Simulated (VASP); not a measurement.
# GeSe2 in VASP: further runs

The runs below take GeSe2 through single point, with PBE+D3(BJ).

All numbers are computed with VASP 6.6.1; they aren't measurements. Logs are shortened: lines on timing, memory, paths and dates and some standing lists are left out, and cuts for length are marked.

**1. The cell of the first run**

The cell holds a slab with vacuum, 3 atoms: a = 3.282 Å, b = 3.282 Å, c = 32.000 Å, α = 90.00°, β = 90.00°, γ = 120.00°.

**2. Single point, PBE+D3(BJ)**

File INCAR:

```
PREC     = Accurate       # precision mode
ENCUT    = 410            # plane-wave cutoff, eV
EDIFF    = 1E-6           # SCF threshold, eV
ISMEAR   = 0              # smearing method
SIGMA    = 0.1            # smearing width, eV
LREAL    = False          # projectors in reciprocal space
LASPH    = True           # aspherical terms in the spheres
NELM     = 120            # most SCF steps
ALGO     = Normal         # electronic algorithm
ISIF     = 2              # what is computed and relaxed
LWAVE    = False          # write WAVECAR
LCHARG   = True           # write CHGCAR
LDIPOL   = True         
IDIPOL   = 3            
DIPOL    = 0.5 0.5 0.500
GGA      = PE             # functional
IVDW     = 12             # dispersion correction
LELF     = True           # ELF
LVHAR    = True         
LVACPOTAV= True         
NBANDS   = 20             # bands
GGA_COMPAT= False        
NELMDL   = -8
```

File KPOINTS:

```
Automatic mesh
0
Gamma
  6 6 1
```

File POSCAR:

```
GeSe2
1.0
    3.2821152000      0.0000000000      0.0000000000
   -1.6410576000      2.8423951413      0.0000000000
    0.0000000000      0.0000000000     32.0000000000
Ge Se
1 2
Direct
    0.0000000000      0.0000000000      0.5000000000
    0.3333333333      0.6666666667      0.5434962861
    0.6666666667      0.3333333333      0.4565037139
```

Potentials or basis: VASP PAW PBE potentials, release 64 (Ge_d, Se).

The run is started by

```
> cat potpaw_PBE.64/Ge_d/POTCAR potpaw_PBE.64/Se/POTCAR > POTCAR
> mpirun -np 1 vasp_std > vasp.out
```

OUTCAR:

```text
PREC = Accurate
   ENCUT = 410
   EDIFF = 1E-6
   ISMEAR = 0
   LREAL = False
   LASPH = True
   NELM = 120
   ISIF = 2
   GGA = PE
   IVDW = 12
   NELMDL = -8
 IVDW          = 12

 ion  position               nearest neighbor table
   1  0.000  0.000  0.500-   2 2.35   3 2.35   2 2.35   3 2.35   3 2.35   2 2.35
   2  0.333  0.667  0.543-   1 2.35   1 2.35   1 2.35
   3  0.667  0.333  0.457-   1 2.35   1 2.35   1 2.35

  LATTYP: Found a hexagonal cell.
 ALAT       =     3.2821152000
 C/A-ratio  =     9.7498101224

  Lattice vectors:

 A1 = (   3.2821152000,   0.0000000000,   0.0000000000)
 A2 = (  -1.6410576000,   2.8423951413,   0.0000000000)
 A3 = (   0.0000000000,   0.0000000000,  32.0000000000)

Analysis of symmetry for initial positions (statically):
=====================================================================
 Subroutine PRICEL returns:
 Original cell was already a primitive cell.

 Routine SETGRP: Setting up the symmetry group for a
 hexagonal supercell.

 Subroutine GETGRP returns: Found 12 space group operations
 (whereof 12 operations were pure point group operations)
 out of a pool of 24 trial point group operations.

The static configuration has the point symmetry D_3d.

Analysis of symmetry for dynamics (positions and initial velocities):
=====================================================================
 Subroutine PRICEL returns:
 Original cell was already a primitive cell.

 Routine SETGRP: Setting up the symmetry group for a
 hexagonal supercell.

 Subroutine GETGRP returns: Found 12 space group operations
 (whereof 12 operations were pure point group operations)
 out of a pool of 24 trial point group operations.

The dynamic configuration has the point symmetry D_3d.

 Subroutine INISYM returns: Found 12 space group operations
 (whereof 12 operations are pure point group operations),
 and found     1 'primitive' translations

----------------------------------------------------------------------------------------

                                     Primitive cell

  volume of cell :     298.5302

  direct lattice vectors                    reciprocal lattice vectors
     3.282115200  0.000000000  0.000000000     0.304681566  0.175907984  0.000000000
    -1.641057600  2.842395141  0.000000000     0.000000000  0.351815969  0.000000000
     0.000000000  0.000000000 32.000000000     0.000000000  0.000000000  0.031250000

  length of vectors
     3.282115200  3.282115200 32.000000000     0.351815969  0.351815969  0.031250000

[... 68 lines left out ...]
   IBRION =     -1    ionic relax: 0-MD 1-quasi-New 2-CG
   NFREE  =      0    steps in history (QN), initial steepest desc. (CG)
   ISIF   =      2    stress and relaxation
   ISYM   =      2    0-nonsym 1-usesym 2-fastsym
   POTIM  = 0.5000    time-step for ionic-motion
   TEBEG  =    0.0;   TEEND  =   0.0 temperature during run
   PSTRESS=    0.0 pullay stress
   NELECT =      26.0000    total number of electrons
   NUPDOWN=      -1.0000    fix difference up-down
   EMIN   =  10.00;   EMAX   =-10.00  energy-range for DOS
   EFERMI =   0.00;   METHOD = LEGACY
   ISMEAR =     0;   SIGMA  =   0.10  broadening in eV -4-tet -1-fermi 0-gaus
   EFERMI_NEDOS =   21; number of points for ismear=-14 and -15
   IALGO  =     38    algorithm
   IMIX   =      4    mixing-type and parameters
     AMIX     =   0.40;   BMIX     =  1.00
     AMIX_MAG =   1.60;   BMIX_MAG =  1.00
  volume/ion in A,a.u.               =      99.51       671.53
  Fermi-wavevector in a.u.,A,eV,Ry     =   0.725666  1.371309  7.164699  0.526591
  Thomas-Fermi vector in A             =   1.816445
   LORBIT       =      0    0 simple, 1 ext, 2 COOP (PROOUT), +10 PAW based schemes
   GGA     = PE    functional components
   LHFCALC =     F    Hartree Fock is set to
   AEXX    =    0.0000 exact exchange contribution
   IVDW    =    12    specifies the selected vdW correction
   LEPSILON=     F    determine dielectric tensor
   LRPA    =     F    only Hartree local field effects (RPA)
 non-spin polarized calculation
 Gauss-broadening in eV      SIGMA  =   0.10
  energy-cutoff  :      410.00
  volume of cell :      298.53
 maximum number of plane-waves:      5721
 NGX is ok and might be reduce to    24
   NGX = 11   NGY = 11   NGZ =105

 number of electron      25.9999996 magnetization

 dipolmoment           0.000000      0.000000     -0.000000 electrons x Angstroem

 Free energy of the ion-electron system (eV)
  ---------------------------------------------------
  ext. energy  EPLUGINS =         0.00000000
  ---------------------------------------------------
  free energy    TOTEN  =       -10.36488848 eV

  energy without entropy =      -10.35420049  energy(sigma->0) =      -10.35954448

 E-fermi :  -2.8981     XC(G=0):  -2.3344

 val. band max:       -2.9029171864   @ k =   0.1667  -0.0000   0.0000
 cond. band min:      -2.1892997958   @ k =   0.3333  -0.0000   0.0000
 fundamental gap:      0.7136173906
 Fermi energy:        -2.8981450131

 k-point     1 :       0.0000    0.0000    0.0000
  band No.  band energies     occupation
      1     -28.1053      2.00000
      2     -28.1053      2.00000
      3     -28.0509      2.00000
      4     -28.0411      2.00000
      5     -28.0411      2.00000
      6     -20.2596      2.00000
[... 150 lines left out ...]
     19       6.6095      0.00000
     20       6.6095      0.00000

------------------------ aborting loop because EDIFF is reached ----------------------------------------

 vacuum level on the upper side and lower side of the slab       (xc-potential included)        -0.127        -0.127

 Edisp (eV)   -0.93854

 E8    (eV) :    -0.4214

  FORCE on cell =-STRESS in cart. coord.  units (eV):
  Direction    XX          YY          ZZ          XY          YZ          ZX
  --------------------------------------------------------------------------------------
  -------------------------------------------------------------------------------------
  Total      11.44133    11.44133    10.01619     0.00000     0.00000     0.00000
  in kB      61.40433    61.40433    53.75572     0.00000     0.00000     0.00000
  external pressure =       58.85 kB  Pullay stress =        0.00 kB

 VOLUME and BASIS-vectors are now :
 -----------------------------------------------------------------------------
  energy-cutoff  :      410.00
  volume of cell :      298.53
      direct lattice vectors                 reciprocal lattice vectors
     3.282115200  0.000000000  0.000000000     0.304681566  0.175907984  0.000000000
    -1.641057600  2.842395141  0.000000000     0.000000000  0.351815969  0.000000000
     0.000000000  0.000000000 32.000000000     0.000000000  0.000000000  0.031250000

 POSITION                                       TOTAL-FORCE (eV/Angst)
 -----------------------------------------------------------------------------------
      0.00000      0.00000     16.00000        -0.000000      0.000000      0.000000
     -0.00000      1.89493     17.39188        -0.000000      0.000000      3.621482
      1.64106      0.94747     14.60812         0.000000      0.000000     -3.621482
 -----------------------------------------------------------------------------------
    total drift:                                0.000000      0.000000      0.000000

  FREE ENERGIE OF THE ION-ELECTRON SYSTEM (eV)
  ---------------------------------------------------
  free  energy   TOTEN  =       -11.3034244324 eV

  energy  without entropy=      -11.2927364453  energy(sigma->0) =      -11.29808044

 vacuum level on the upper side and lower side of the slab         2.120         2.120
```

It took 2.6 min on 1 thread of Intel Xeon 8481C, shared host; peak memory 0.33 GiB.

What came out:

| Quantity | Value |
| --- | --- |
| Free energy | -11.3034 eV |
| Largest force | 3.621 eV/Å |
| Band gap on the k mesh | zero (bands 13 and 14 overlap by 0.11 eV) |
| Dispersion energy per atom | -0.313 eV |
| Work function of the upper face | 5.02 eV |
| Work function of the lower face | 5.02 eV |

Forces on the atoms (eV/Å):
```
Ge   0.000  0.000  0.000
Se   0.000  0.000  3.621
Se   0.000  0.000 -3.621
```

Caveat: the k points lie up to 0.37 Å⁻¹ apart.

**3. Single point, PBE+D3(BJ)**

This run uses another cell than the first one.

File INCAR:

```
SYSTEM = GeSe2
PREC = Accurate
ENCUT = 410
EDIFF = 1E-6
ISMEAR = 0
SIGMA = 0.1
LREAL = .FALSE.
LASPH = .TRUE.
NELM = 120
ALGO = Normal
ISIF = 2
LWAVE = .FALSE.
LCHARG = .FALSE.
LDIPOL = .TRUE.
IDIPOL = 3
DIPOL = 0.5 0.5 0.500
GGA = PE
IVDW = 12
NBANDS = 20
GGA_COMPAT = .FALSE.
NELMDL = -8
```

File KPOINTS:

```
Automatic mesh
0
G
  12 12 1
  0 0 0
```

File POSCAR:

```
GeSe2
1.0
    3.4444039456      0.0000000000      0.0000000000
   -1.7222019728      2.9829413178      0.0000000000
    0.0000000000      0.0000000000     32.0000000000
Ge Se
1 2
Direct
    0.0000000000      0.0000000000      0.5000000000
    0.3333333333      0.6666666667      0.5487140982
    0.6666666667      0.3333333333      0.4512859018
```

Potentials or basis: VASP PAW PBE potentials, release 64 (Ge_d, Se).

The run is started by

```
> cat potpaw_PBE.64/Ge_d/POTCAR potpaw_PBE.64/Se/POTCAR > POTCAR
> mpirun -np 1 vasp_std > vasp.out
```

It took 2.1 min on 1 thread of Intel Xeon 8481C, shared host; peak memory 0.39 GiB.

The run converged. Its results:

| Quantity | Value |
| --- | --- |
| Free energy | -12.5307 eV |
| Largest force | 0.033 eV/Å |
| Band gap on the k mesh | zero (bands 13 and 14 overlap by 0.35 eV) |
| Dispersion energy per atom | -0.274 eV |

Forces on the atoms (eV/Å):
```
Ge   0.000  0.000  0.000
Se   0.000  0.000  0.033
Se   0.000  0.000 -0.033
```

Levels at points of the mesh, in eV from the Fermi level:
| k point | band 9 | band 10 | band 11 | band 12 | band 13 | band 14 | band 15 | band 16 | band 17 | band 18 |
| --- | --- | --- | --- | --- | --- | --- | --- | --- | --- | --- |
| (0.00, 0.00, 0.00) | -2.53 | -0.45 | -0.45 | -0.02 | -0.02 | 1.54 | 3.66 | 4.26 | 4.26 | 4.68 |
| (0.50, 0.00, 0.00) | -6.09 | -3.57 | -2.82 | -1.86 | -0.71 | -0.27 | 3.80 | 4.33 | 4.72 | 5.30 |

The gap in the log of VASP goes by the Fermi energy; the results here count the filled bands.